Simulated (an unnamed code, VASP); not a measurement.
FePt in VASP and in the unnamed code

```
Fe Pt
1.0
     2.72910    0.00000    0.00000
     0.00000    2.72910    0.00000
     0.00000    0.00000    3.76523
Fe Pt
1 1
Cartesian
  0.0000 0.0000 0.0000
  1.3646 1.3646 1.8826
```

Alike in both runs: functional PBE; k mesh 20 × 20 × 14; occupations gaussian, width 0.1 eV; collinear spin.

The unnamed code relaxed the structure, and its values are those at the end. VASP's run is a single point on that final structure, the one shown.

|  | VASP | unnamed code |
| --- | --- | --- |
| version | VASP 6.6.1 | unnamed code |
| potentials or method | VASP PAW PBE potentials, release 64 (Fe, Pt) | scalar-relativistic, plane waves, PAW |
| plane-wave cutoff (eV) | 520 | 420 |
| valence electrons in the cell | 18 | 34 |

The unnamed code gave:

* gap on the k mesh at the Fermi level (eV): none
* pressure (GPa): 0.0
* net moment per atom (μB): 1.65
* size of the moment on the site where the two differ most (μB): 0.38

Problem. Estimate VASP's values.

Solution. gap on the k mesh at the Fermi level (eV): none; pressure (GPa): -0.4; net moment per atom (μB): 1.65; size of the moment on the site where the two differ most (μB): 0.33.

Site moments also hang on the region over which each program counts them. A gap of «none» marks a metal or a gap that the smearing closes. VASP's potentials hold 18 valence electrons a cell and the unnamed code's 34, so a difference there can come from the potentials and not from the codes.

Neither program's run includes spin-orbit coupling.

Cost of the runs:

|  | VASP | unnamed code |
| --- | --- | --- |
| wall time | not given | 119 s |
| run on | 1 core | 1 thread |
| processor | Intel Xeon 8259CL | Intel Xeon Platinum 8488C (Sapphire Rapids) |
| launch command | `mpirun -np 1 vasp_std > vasp.out` | `dft run input.yaml --threads 1 --pin off --max-ram 2560MiB --backend cpu --events-out ev --progress --plain --runs-dir out` |

Each time is that of a single run on a shared host, so it is rough. The unnamed code's time covers its whole relaxation, of 4 steps. The unnamed code was a development build.
